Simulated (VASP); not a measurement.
## BaTiO3: single point with PBE

Crystal: BaTiO3.

```xyz
5
Lattice="2.8869 1.7097 2.3846 -2.7684 1.6249 2.2998 -0.0142 -3.2303 2.2688" Properties=species:S:1:pos:R:3 pbc="T T T"
Ba    0.0000    0.0000    0.0000
Ti    0.0536    0.0536    3.5739
O     0.0443   -1.5313    4.5297
O    -1.3050    0.8473    4.5449
O     1.4656    0.8889    4.5864
```

This cell differs from its parent crystal: equal xy, yz and zx shear strains of +3 %.

```json
{"Program": "VASP 6.6.1", "Task": "single point", "Functional": "PBE", "Potentials or basis": "VASP PAW PBE potentials, release 64 (Ba_sv, Ti_sv, O)", "Cutoff": "520 eV", "k mesh": "9 × 9 × 9", "Occupations": "fermi-dirac, width 0.05 eV", "Spin": "no spin polarisation", "Dipole correction": "no", "Further INCAR settings": "ALGO = Normal; EDIFF = 1e-06; NBANDS = 28"}
```

```json
{
  "Pressure": "7.4 GPa",
  "Largest force": "0.497 eV/Å",
  "Band gap on the k mesh": "2.32 eV (least direct gap 2.66 eV)"
}
```

Forces on the atoms (eV/Å):
```
Ba   0.028  0.013  0.074
Ti   0.391  0.259 -0.165
O    0.037 -0.411  0.096
O   -0.362  0.225  0.109
O   -0.094 -0.087 -0.113
```

Stress tensor (GPa, compression positive):
```
 7.74 -3.16 -2.82
-3.16  7.25 -3.05
-2.82 -3.05  7.13
```

Levels at points of the mesh, in eV from the valence-band top:
| k point | band 18 | band 19 | band 20 | band 21 | band 22 | band 23 |
| --- | --- | --- | --- | --- | --- | --- |
| (0.00, 0.00, 0.00) | -0.52 | -0.41 | -0.34 | 2.32 | 2.35 | 2.52 |

It took 4.2 min on 1 thread of AMD EPYC 9R45 96-Core Processor (Zen 5), with other jobs on the host, peak memory 0.64 GiB.

Caveat: the cell differs from its parent crystal (equal xy, yz and zx shear strains of +3 %); the cell stands under pressure; spin-orbit coupling is left out, which moves the levels of the heavy elements. A k mesh can miss the band edges.
